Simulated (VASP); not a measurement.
HoAuCl4:

```
Ho Au Cl
1.0
     0.00000    4.31044    4.31044
     4.31044    0.00000    4.31044
     4.31044    4.31044    0.00000
Ho Au Cl
1 1 4
Direct
  0.75000 0.75000 0.75000
  0.00000 0.00000 0.00000
  0.87497 0.37501 0.37501
  0.37501 0.37501 0.37501
  0.37501 0.87497 0.37501
  0.37501 0.37501 0.87497
```

The cell was built from a structure type or drawn by symmetry, and may not be a known phase.

```yaml
Program: VASP 6.6.1
Task: relaxation of cell and atoms
Functional: PBE
Potentials_or_basis: VASP PAW PBE potentials, release 64 (Ho_3, Au, Cl), 4f in core
Cutoff: 500 eV
k_mesh: 4 × 4 × 4
Occupations: gaussian, width 0.1 eV
Spin: no spin polarisation
```

At the start: pressure -5.7 GPa; volume 26.70 Å³/atom.

Question: Where does the relaxation end?

Answer: Over 3 steps the energy falls by 100.8 meV/atom and the volume is 22.10 Å³/atom (-17.2 %); space group F-43m (No. 216, to 0.1 Å) before and after.

The path:
| step | energy change (eV) | largest force (eV/Å) | pressure (GPa) | volume (Å³) |
| --- | --- | --- | --- | --- |
| 1 | 0.0000 | 0.0282 | -5.74 | 160.17 |
| 2 | -0.5560 | 0.0062 | -2.13 | 139.02 |
| 3 | -0.6047 | 0.0004 | -0.21 | 132.58 |

Final structure:
```yaml
crystal:
  lattice:
    - [0.00000, 4.04716, 4.04716]
    - [4.04716, 0.00000, 4.04716]
    - [4.04716, 4.04716, 0.00000]
  atoms:
    - { symbol: Ho, position: [0.75000, 0.75000, 0.75000] }
    - { symbol: Au, position: [0.00000, 0.00000, 0.00000] }
    - { symbol: Cl, position: [0.87461, 0.37513, 0.37513] }
    - { symbol: Cl, position: [0.37513, 0.37513, 0.37513] }
    - { symbol: Cl, position: [0.37513, 0.87461, 0.37513] }
    - { symbol: Cl, position: [0.37513, 0.37513, 0.87461] }
```

Caveat: the volume moved by over 15 % at a fixed basis, so the end points are rough; the run has no spin polarisation.

Time and hardware: the PBE cell relaxation behind this (6 atoms in its input) needed 2 min (wall time) on one MPI rank of Intel Xeon 6975P-C (Granite Rapids). Launch command: `mpirun -np 1 vasp_std > vasp.out`. The host was shared with other jobs, which can slow a run.
